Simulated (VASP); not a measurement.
# AlAs (F-43m) in VASP: settings compared

Aim: see how the results for AlAs move with the level of theory and the settings. Levels: PBEsol, r2SCAN50. Tasks: single point.

Everything below comes from runs of VASP 6.6.1. Logs are shortened: lines on timing, memory, paths and dates and some standing lists are left out, and cuts for length are marked.

**1. The cell of the first run**

It takes space group F-43m (No. 216, cubic). Conventional cell: a = 5.661 Å, b = 5.661 Å, c = 5.661 Å, α = 90.00°, β = 90.00°, γ = 90.00°. Within 3.2 Å of As (site symmetry -43m) lie 4 Al at 2.45 Å. Within 3.2 Å of Al (site symmetry -43m) lie 4 As at 2.45 Å.

**2. Single point, PBEsol**

The input, INCAR:

```
PREC = Accurate
ENCUT = 500
EDIFF = 1E-6
ISMEAR = -1
SIGMA = 0.05
LREAL = False
LASPH = True
NELM = 120
ALGO = Normal
ISIF = 2
LWAVE = False
LCHARG = False
GGA = PS
NBANDS = 11
GGA_COMPAT = False
```

The input, KPOINTS:

```
Automatic mesh
0
Gamma
  6 6 6
```

The input, POSCAR:

```
AlAs
1.0
    0.0000000000      2.8304000000      2.8304000000
    2.8304000000      0.0000000000      2.8304000000
    2.8304000000      2.8304000000      0.0000000000
As Al
1 1
Direct
    0.7500000000      0.7500000000      0.7500000000
    0.0000000000      0.0000000000      0.0000000000
```

Potentials or basis: VASP PAW PBE potentials, release 64 (As, Al).

The run is started by

```bash
$ cat potpaw_PBE.64/As/POTCAR potpaw_PBE.64/Al/POTCAR > POTCAR
$ mpirun -np 1 vasp_std > vasp.out
```

OUTCAR:

```text
PREC = Accurate
   ENCUT = 500
   EDIFF = 1E-6
   ISMEAR = -1
   LREAL = False
   LASPH = True
   NELM = 120
   ISIF = 2
   GGA = PS

 ion  position               nearest neighbor table
   1  0.750  0.750  0.750-   2 2.45   2 2.45   2 2.45   2 2.45
   2  0.000  0.000  0.000-   1 2.45   1 2.45   1 2.45   1 2.45

  LATTYP: Found a face centered cubic cell.
 ALAT       =     5.6608000000

  Lattice vectors:

 A1 = (   0.0000000000,   2.8304000000,   2.8304000000)
 A2 = (   2.8304000000,   0.0000000000,   2.8304000000)
 A3 = (   2.8304000000,   2.8304000000,   0.0000000000)

Analysis of symmetry for initial positions (statically):
=====================================================================
 Subroutine PRICEL returns:
 Original cell was already a primitive cell.

 Routine SETGRP: Setting up the symmetry group for a
 face centered cubic supercell.

 Subroutine GETGRP returns: Found 24 space group operations
 (whereof 24 operations were pure point group operations)
 out of a pool of 48 trial point group operations.

The static configuration has the point symmetry T_d .

Analysis of symmetry for dynamics (positions and initial velocities):
=====================================================================
 Subroutine PRICEL returns:
 Original cell was already a primitive cell.

 Routine SETGRP: Setting up the symmetry group for a
 face centered cubic supercell.

 Subroutine GETGRP returns: Found 24 space group operations
 (whereof 24 operations were pure point group operations)
 out of a pool of 48 trial point group operations.

The dynamic configuration has the point symmetry T_d .

 Subroutine INISYM returns: Found 24 space group operations
 (whereof 24 operations are pure point group operations),
 and found     1 'primitive' translations

----------------------------------------------------------------------------------------

                                     Primitive cell

  volume of cell :      45.3496

  direct lattice vectors                    reciprocal lattice vectors
     0.000000000  2.830400000  2.830400000    -0.176653477  0.176653477  0.176653477
     2.830400000  0.000000000  2.830400000     0.176653477 -0.176653477  0.176653477
     2.830400000  2.830400000  0.000000000     0.176653477  0.176653477 -0.176653477
[... 78 lines left out ...]
   NSW    =      0    number of steps for IOM
   IBRION =     -1    ionic relax: 0-MD 1-quasi-New 2-CG
   NFREE  =      0    steps in history (QN), initial steepest desc. (CG)
   ISIF   =      2    stress and relaxation
   ISYM   =      2    0-nonsym 1-usesym 2-fastsym
   POTIM  = 0.5000    time-step for ionic-motion
   TEBEG  =    0.0;   TEEND  =   0.0 temperature during run
   PSTRESS=    0.0 pullay stress
   NELECT =       8.0000    total number of electrons
   NUPDOWN=      -1.0000    fix difference up-down
   EMIN   =  10.00;   EMAX   =-10.00  energy-range for DOS
   EFERMI =   0.00;   METHOD = LEGACY
   ISMEAR =    -1;   SIGMA  =   0.05  broadening in eV -4-tet -1-fermi 0-gaus
   EFERMI_NEDOS =   21; number of points for ismear=-14 and -15
   IALGO  =     38    algorithm
   IMIX   =      4    mixing-type and parameters
     AMIX     =   0.40;   BMIX     =  1.00
     AMIX_MAG =   1.60;   BMIX_MAG =  1.00
  volume/ion in A,a.u.               =      22.67       153.02
  Fermi-wavevector in a.u.,A,eV,Ry     =   0.918150  1.735052 11.469706  0.843000
  Thomas-Fermi vector in A             =   2.043199
   LORBIT       =      0    0 simple, 1 ext, 2 COOP (PROOUT), +10 PAW based schemes
   GGA     = PS    functional components
   LHFCALC =     F    Hartree Fock is set to
   AEXX    =    0.0000 exact exchange contribution
   IVDW    =     0    specifies the selected vdW correction
   LEPSILON=     F    determine dielectric tensor
   LRPA    =     F    only Hartree local field effects (RPA)
 non-spin polarized calculation
  energy-cutoff  :      500.00
  volume of cell :       45.35
 maximum number of plane-waves:      1167
 NGX is ok and might be reduce to    30
   NGX = 15   NGY = 15   NGZ = 15

 number of electron       8.0000000 magnetization

 Free energy of the ion-electron system (eV)
  ---------------------------------------------------
  ext. energy  EPLUGINS =         0.00000000
  ---------------------------------------------------
  free energy    TOTEN  =       -10.05235340 eV

  energy without entropy =      -10.05235332  energy(sigma->0) =      -10.05235336

 E-fermi :   4.4658     XC(G=0):  -9.1934

 val. band max:        3.8077286433   @ k =   0.0000   0.0000   0.0000
 cond. band min:       5.1223370231   @ k =   0.5000   0.5000   0.0000
 fundamental gap:      1.3146083797
 Fermi energy:         4.4657759345

 k-point     1 :       0.0000    0.0000    0.0000
  band No.  band energies     occupation
      1      -8.0796      2.00000
      2       3.8077      2.00000
      3       3.8077      2.00000
      4       3.8077      2.00000
      5       5.7860      0.00000
      6       8.0665      0.00000
      7       8.0665      0.00000
      8       8.0665      0.00000
      9      12.5151      0.00000
     10      12.7944      0.00000
     11      12.7944      0.00000
[... 197 lines left out ...]
 k-point    16 :      -0.3333    0.5000    0.1667
  band No.  band energies     occupation
      1      -6.0749      2.00000
      2      -1.3945      2.00000
      3       0.8376      2.00000
      4       1.0842      2.00000
      5       6.8812      0.00000
      6       7.8622      0.00000
      7      10.8669      0.00000
      8      11.5826      0.00000
      9      14.3343      0.00000
     10      16.0965      0.00000
     11      16.3021      0.00000

------------------------ aborting loop because EDIFF is reached ----------------------------------------

  FORCE on cell =-STRESS in cart. coord.  units (eV):
  Direction    XX          YY          ZZ          XY          YZ          ZX
  --------------------------------------------------------------------------------------
  -------------------------------------------------------------------------------------
  Total        0.2368960      0.2368960      0.2368960      0.0000000      0.0000000     -0.0000000
  in kB        8.3694109      8.3694109      8.3694109      0.0000000      0.0000000     -0.0000000
  external PRESSURE =       8.3694109 kB  Pullay stress =       0.0000000 kB

 VOLUME and BASIS-vectors are now :
 -----------------------------------------------------------------------------
  energy-cutoff  :      500.00
  volume of cell :       45.35
      direct lattice vectors                 reciprocal lattice vectors
     0.000000000  2.830400000  2.830400000    -0.176653477  0.176653477  0.176653477
     2.830400000  0.000000000  2.830400000     0.176653477 -0.176653477  0.176653477
     2.830400000  2.830400000  0.000000000     0.176653477  0.176653477 -0.176653477

 POSITION                                       TOTAL-FORCE (eV/Angst)
 -----------------------------------------------------------------------------------
      4.24560      4.24560      4.24560         0.000000      0.000000      0.000000
      0.00000      0.00000      0.00000        -0.000000      0.000000     -0.000000
 -----------------------------------------------------------------------------------
    total drift:                               -0.000000     -0.000000     -0.000000

  FREE ENERGIE OF THE ION-ELECTRON SYSTEM (eV)
  ---------------------------------------------------
  free  energy   TOTEN  =       -10.0523533962 eV

  energy  without entropy=      -10.0523533178  energy(sigma->0) =      -10.05235336
```

OSZICAR:

```text
N       E                     dE             d eps       ncg     rms          rms(c)
DAV:   1     0.131413079897E+02    0.13141E+02   -0.27618E+03   352   0.509E+02
DAV:   2    -0.940776244638E+01   -0.22549E+02   -0.21796E+02   445   0.916E+01
DAV:   3    -0.103176373873E+02   -0.90987E+00   -0.90824E+00   454   0.175E+01
DAV:   4    -0.103240247413E+02   -0.63874E-02   -0.63870E-02   403   0.179E+00
DAV:   5    -0.103241388856E+02   -0.11414E-03   -0.11414E-03   429   0.237E-01    0.328E+00
DAV:   6    -0.101019656768E+02    0.22217E+00   -0.35166E-01   376   0.213E+00    0.187E+00
DAV:   7    -0.100539905008E+02    0.47975E-01   -0.17621E-01   397   0.161E+00    0.653E-01
DAV:   8    -0.100522833704E+02    0.17071E-02   -0.11039E-02   391   0.494E-01    0.925E-02
DAV:   9    -0.100523031099E+02   -0.19739E-04   -0.49782E-04   427   0.120E-01    0.448E-02
DAV:  10    -0.100523492029E+02   -0.46093E-04   -0.50014E-05   395   0.387E-02    0.996E-03
DAV:  11    -0.100523535600E+02   -0.43571E-05   -0.74179E-06   415   0.137E-02    0.519E-03
DAV:  12    -0.100523533962E+02    0.16377E-06   -0.12334E-06   252   0.488E-03
   1 F= -.10052353E+02 E0= -.10052353E+02  d E =-.784155E-07
```

stdout:

```text
POSCAR found type information on POSCAR AsAl
 POSCAR found :  2 types and       2 ions
 scaLAPACK will be used
 -----------------------------------------------------------------------------
|                                                                             |
|                                                                             |
|     You enforced a specific xc type in the INCAR file but a different       |
|     I HOPE YOU KNOW WHAT YOU ARE DOING!                                     |
|                                                                             |
 -----------------------------------------------------------------------------

 LDA part: xc-table for (Slater+PW92), standard interpolation
 POSCAR, INCAR and KPOINTS ok, starting setup
 FFT: planning ... GRIDC
 FFT: planning ... GRID_SOFT
 FFT: planning ... GRID
 WAVECAR not read
 entering main loop
```

Wall time 20 s (1 thread of Intel Xeon 8259CL, shared host); peak memory 0.16 GiB.

What came out:

- Free energy: -10.0524 eV
- Pressure: 0.8 GPa
- Band gap on the k mesh: 1.31 eV, indirect (least direct gap 1.98 eV)

Levels at points of the mesh, in eV from the valence-band top:
| k point | band 1 | band 2 | band 3 | band 4 | band 5 | band 6 | band 7 | band 8 |
| --- | --- | --- | --- | --- | --- | --- | --- | --- |
| (0.00, 0.00, 0.00) | -11.89 | 0.00 | 0.00 | 0.00 | 1.98 | 4.26 | 4.26 | 4.26 |
| (0.50, 0.00, 0.00) | -10.46 | -5.61 | -0.83 | -0.83 | 2.08 | 4.63 | 4.63 | 7.57 |
| (0.50, 0.50, 0.00) | -9.91 | -5.45 | -2.19 | -2.19 | 1.31 | 2.21 | 10.28 | 10.28 |

Caveat: the PAW data sets were made with another functional, which shifts forces and pressure a little. A k mesh can miss the band edges.

**3. Single point, PBEsol**

The input, INCAR:

```
SYSTEM = AlAs
ALGO = Normal
EDIFF = 1E-6
ENCUT = 500
GGA = PS
GGA_COMPAT = .FALSE.
ISIF = 2
ISMEAR = -1
LASPH = .TRUE.
LCHARG = .FALSE.
LREAL = .FALSE.
LWAVE = .FALSE.
NBANDS = 11
NELM = 120
PREC = Accurate
SIGMA = 0.05
```

The input, KPOINTS:

```
k-points
0
G
  6 6 6
  0 0 0
```

POSCAR is that of step 2.

Potentials or basis: VASP PAW PBE potentials, release 64 (As, Al).

The run is started by

```bash
$ cat potpaw_PBE.64/As/POTCAR potpaw_PBE.64/Al/POTCAR > POTCAR
$ mpirun -np 1 vasp_std > vasp.out
```

Wall time 5.6 s (1 thread of AMD EPYC 9R45 (Zen 5), shared host); peak memory 0.13 GiB.

Results (log left out):

| Item | Value |
| --- | --- |
| Free energy | -10.0524 eV |
| Pressure | 0.8 GPa |
| Band gap on the k mesh | 1.31 eV, indirect (least direct gap 1.98 eV) |

Levels at points of the mesh, in eV from the valence-band top:
| k point | band 2 | band 3 | band 4 | band 5 | band 6 | band 7 |
| --- | --- | --- | --- | --- | --- | --- |
| (0.00, 0.00, 0.00) | 0.00 | 0.00 | 0.00 | 1.98 | 4.26 | 4.26 |
| (0.50, 0.00, 0.00) | -5.61 | -0.83 | -0.83 | 2.08 | 4.63 | 4.63 |
| (0.50, 0.50, 0.00) | -5.45 | -2.19 | -2.19 | 1.31 | 2.21 | 10.28 |

Caveat: the PAW data sets were made with another functional, which shifts forces and pressure a little.

**4. Single point, r2SCAN50**

POSCAR is that of step 3.

The input, INCAR.step1:

```
PREC     = Accurate       # precision mode
ENCUT    = 440            # plane-wave cutoff, eV
EDIFF    = 1E-5           # SCF threshold, eV
ISMEAR   = -1             # smearing method
SIGMA    = 0.05           # smearing width, eV
LREAL    = False          # projectors in reciprocal space
LASPH    = True           # aspherical terms in the spheres
NELM     = 120            # most SCF steps
ALGO     = Normal         # electronic algorithm
ISIF     = 2              # what is computed and relaxed
LWAVE    = True           # write WAVECAR
GGA      = PE             # functional
NBANDS   = 11             # bands
GGA_COMPAT= False
```

The input, INCAR.step2:

```
PREC     = Accurate       # precision mode
ENCUT    = 440            # plane-wave cutoff, eV
EDIFF    = 1E-6           # SCF threshold, eV
ISMEAR   = -1             # smearing method
SIGMA    = 0.05           # smearing width, eV
LREAL    = False          # projectors in reciprocal space
LASPH    = True           # aspherical terms in the spheres
NELM     = 120            # most SCF steps
ALGO     = Normal         # electronic algorithm
ISIF     = 2              # what is computed and relaxed
LWAVE    = False          # write WAVECAR
LCHARG   = True           # write CHGCAR
METAGGA  = R2SCAN         # meta-GGA
LHFCALC  = True           # exact exchange
AEXX     = 0.5            # exact-exchange fraction
LMIXTAU  = True         
PRECFOCK = Normal       
LELF     = True           # ELF
LVHAR    = True         
ISTART   = 1            
NBANDS   = 11             # bands
GGA_COMPAT= False
```

The input, KPOINTS:

```
Automatic mesh
0
Gamma
  4 4 4
```

The run is started by

```bash
$ cat potpaw_PBE.64/As/POTCAR potpaw_PBE.64/Al/POTCAR > POTCAR
$ cp INCAR.step1 INCAR
$ mpirun -np 1 vasp_std > vasp.out
$ cp INCAR.step2 INCAR
$ mpirun -np 1 vasp_std > vasp.out
```

Wall time 3.9 min (1 thread of Intel Xeon Platinum 8375C at 2.90GHz (Ice Lake), shared host); peak memory 0.17 GiB.

Results (log left out):

```yaml
Free_energy: -21.3524 eV
Pressure: -1.8 GPa
Band_gap_on_the_k_mesh: 4.31 eV, indirect (least direct gap 5.34 eV)
```

Levels at points of the mesh, in eV from the valence-band top:
| k point | band 1 | band 2 | band 3 | band 4 | band 5 | band 6 | band 7 | band 8 |
| --- | --- | --- | --- | --- | --- | --- | --- | --- |
| (0.00, 0.00, 0.00) | -14.52 | 0.00 | 0.00 | 0.00 | 5.34 | 7.62 | 7.62 | 7.62 |
| (0.50, 0.00, 0.00) | -12.72 | -6.80 | -0.99 | -0.99 | 5.25 | 8.03 | 8.03 | 11.29 |
| (0.50, 0.50, 0.00) | -12.01 | -6.64 | -2.63 | -2.63 | 4.31 | 5.24 | 14.68 | 14.68 |

Caveat: the k points lie up to 0.48 Å⁻¹ apart; the PAW data sets were made with another functional, which shifts forces and pressure a little. A k mesh can miss the band edges.
